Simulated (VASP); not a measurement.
SrTiO3, 5 atoms in the cell. The structure is cubic, space group Pm-3m (No. 221). Conventional cell: a = 3.829 Å, b = 3.829 Å, c = 3.829 Å, α = 90.00°, β = 90.00°, γ = 90.00°. Within 3.6 Å of Sr (site symmetry m-3m) lie 12 O at 2.71 Å and 8 Ti at 3.32 Å. Within 2.5 Å of Ti (site symmetry m-3m) lie 6 O at 1.91 Å. O (site symmetry 4/mmm) has 2 Ti at 1.91 Å within 2.5 Å. 

```yaml
Program: VASP 6.6.1
Task: single point
Functional: PBEsol
Potentials_or_basis: VASP PAW PBE potentials, release 64 (Sr_sv, Ti_sv, O)
Cutoff: 600 eV
k_mesh: 6 × 6 × 6
Occupations: gaussian, width 0.01 eV
Spin: no spin polarisation
Dipole_correction: no
Further_INCAR_settings: ALGO = Normal; EDIFF = 1e-06; NBANDS = 28
```

Potentials or basis: VASP PAW PBE potentials, release 64 (Sr_sv, Ti_sv, O).

The run is started by

```bash
$ cat potpaw_PBE.64/Sr_sv/POTCAR potpaw_PBE.64/Ti_sv/POTCAR potpaw_PBE.64/O/POTCAR > POTCAR
$ mpirun -np 1 vasp_std > vasp.out
```

Hardware: 1 thread of Intel(R) Xeon(R) Processor (Emerald Rapids), on a shared host.

Problem. How long does it take, and how much memory?

Solution. It took 30 s on 1 thread of Intel(R) Xeon(R) Processor (Emerald Rapids), on a shared host, peak memory 0.2 GiB. Counts: scf iterations 16, k points 20.
